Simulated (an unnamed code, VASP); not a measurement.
**BeS in VASP and in the unnamed code**

```
Be S
1.0
    -0.08762    2.44406    2.44406
     2.44406   -0.08762    2.44406
     2.44406    2.44406   -0.08762
Be S
1 1
Direct
  0.99855 0.99855 0.99855
  0.25145 0.25145 0.25145
```

Change from the starting cell: epitaxial_111 strain +4.0%.

Alike in both runs: task single point; functional r2SCAN; k mesh 10 × 10 × 10; no spin polarisation.

|  | VASP | unnamed code |
| --- | --- | --- |
| version | VASP 6.6.1 | unnamed code |
| potentials or method | VASP PAW PBE potentials, release 64 (Be, S) | plane waves, PAW |
| plane-wave cutoff (eV) | 520 | 500 |
| occupations | gaussian, width 0.01 eV | fixed |
| valence electrons in the cell | 8 | 8 |

```csv
,VASP,unnamed code,unnamed code less VASP
gap on the k mesh at the Fermi level (eV),3.49,3.48,-0.009
pressure (GPa),-5.2,-5.4,-0.19
"traceless stress, the component that is largest in VASP (GPa)",2.69,2.69,+0.008
```

VASP's potentials were made for PBE, not for r2SCAN.

Run times:

- unnamed code: 8.7 s of wall time on 2 threads (processor not recorded), started by `dft run input.yaml --threads 2 --pin off --max-ram 2211MiB --backend cpu --events-out ev --progress --plain --runs-dir out`.

Each run was timed once on a shared host, so it is rough. A run may also have computed things that aren't shown. The unnamed code was a development build.
